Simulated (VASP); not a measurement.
## LiNbO3: single point with LDA

The system is LiNbO3.

```
Li Nb O
1.0
    -5.12407    0.00000    0.00000
    -2.56203   -4.43757    0.00000
    -3.58685   -1.47919    9.03686
Li Nb O
4 4 12
Direct
  0.21250 0.37500 0.81250
  0.81250 0.87500 0.31250
  0.01250 0.12500 0.56250
  0.61250 0.62500 0.06250
  0.41250 0.50000 0.43750
  0.81250 0.00000 0.93750
  0.21250 0.25000 0.18750
  0.61250 0.75000 0.68750
  0.23707 0.62500 0.06250
  0.63707 0.12500 0.56250
  0.98793 0.24957 0.06250
  0.38793 0.74957 0.56250
  0.61250 0.00043 0.06250
  0.01250 0.50043 0.56250
  0.18793 0.87500 0.31250
  0.58793 0.37500 0.81250
  0.43707 0.25043 0.31250
  0.83707 0.75043 0.81250
  0.81250 0.49957 0.31250
  0.21250 0.99957 0.81250
```

```yaml
Program: VASP 6.6.1
Task: single point
Functional: LDA
Potentials_or_basis: VASP PAW LDA potentials, release 64 (Li_sv, Nb_sv, O)
Cutoff: 520 eV
k_mesh: 5 × 5 × 3
Occupations: gaussian, width 0.05 eV
Spin: no spin polarisation
Dipole_correction: no
Further_INCAR_settings: LREAL = Auto; ALGO = Normal; EDIFF = 1e-07; NBANDS = 84
```

```json
{"Largest force": "69.543 eV/Å", "Band gap on the k mesh": "1.87 eV (least direct gap 2.01 eV)"}
```

Forces on the atoms (eV/Å):
```
Li    0.164   0.168   0.103
Li   -0.310   0.062   0.121
Li   -0.058  -0.010   0.081
Li    1.671   1.663   0.627
Nb   -0.045  -0.004   0.445
Nb  -31.235   9.250 -61.441
Nb    4.456  -5.900   1.201
Nb    1.353  -1.177   0.605
O     0.988   1.147   1.075
O    -0.088   0.027  -0.069
O    -0.380  -0.143   0.262
O    -0.021   0.172  -0.123
O    27.558  -7.292  57.454
O    -0.219   0.060  -0.214
O    -0.295   0.309  -0.098
O    -0.003   0.670   0.646
O    -0.131   0.462  -0.238
O    -0.318   0.051   1.538
O    -0.039   0.066  -0.029
O    -3.050   0.417  -1.947
```

Levels at points of the mesh, in eV from the valence-band top:
| k point | band 65 | band 66 | band 67 | band 68 | band 69 | band 70 | band 71 | band 72 |
| --- | --- | --- | --- | --- | --- | --- | --- | --- |
| (0.00, 0.00, 0.00) | -0.61 | -0.45 | -0.22 | 0.00 | 2.01 | 2.34 | 2.48 | 3.15 |

It took 27 min on 1 thread of Intel(R) Xeon(R) Platinum 8259CL CPU @ 2.50GHz (Skylake/Cascade Lake), on a shared host, peak memory 0.54 GiB.

Caveat: atoms lie so close that the PAW spheres overlap strongly, which falsifies energies and pressures; an odd mesh through Γ misses points on the zone boundary, where band edges can lie; forces of over 1 eV/Å act on the atoms, so gaps and moduli don't describe the material at rest.
